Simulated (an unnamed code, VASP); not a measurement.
## One calculation of TiO2, two programs

```
CELL_PARAMETERS angstrom
4.59675 0.00000 0.00000
0.00000 4.59675 -0.22984
0.00000 -0.14768 2.95367
ATOMIC_POSITIONS crystal
Ti 0.00000 0.00000 0.00000
Ti 0.50000 0.50000 0.50000
O 0.30461 0.30461 0.00000
O 0.19539 0.80461 0.50000
O 0.69539 0.69539 0.00000
O 0.80461 0.19539 0.50000
```

Change from the starting cell: strain -0.1000 x Voigt [0, 0, 0, 1, 0, 0], atoms carried along.

Alike in both runs: task single point; functional r2SCAN; k mesh 6 × 6 × 10; occupations gaussian, width 0.05 eV; no spin polarisation.

|  | VASP | unnamed code |
| --- | --- | --- |
| version | VASP 6.6.1 | unnamed code |
| potentials or method | VASP PAW PBE potentials, release 64 (Ti_sv, O) | scalar-relativistic, plane waves, PAW |
| plane-wave cutoff (eV) | 520 | 500 |
| valence electrons in the cell | 48 | 48 |

|  | VASP | unnamed code | unnamed code less VASP |
| --- | --- | --- | --- |
| gap on the k mesh at the Fermi level (eV) | 2.19 | 2.18 | -0.016 |
| least direct gap on the mesh (eV) | 2.24 | 2.23 | -0.007 |
| pressure (GPa) | 3.6 | 2.4 | -1.27 |
| traceless stress, the component that is largest in VASP (GPa) | 15.46 | 15.20 | -0.260 |
| rms of the force components (eV/Å) | 0.294 | 0.272 | -0.0220 |

VASP's potentials were made for PBE, not for r2SCAN. Atom by atom the forces differ by 0.024 eV/Å (rms over components).

Run times:

- unnamed code: 61 s of wall time on 1 thread of an Intel Xeon at 2.5 GHz (Skylake/Cascade Lake), started by `dft run input.yaml --threads 1 --pin off --max-ram 2560MiB --backend cpu --events-out ev --progress --plain --runs-dir out`.

Each time is that of a single run on a shared host, so it is rough. A run may also have computed things that aren't shown. The unnamed code was a development build.
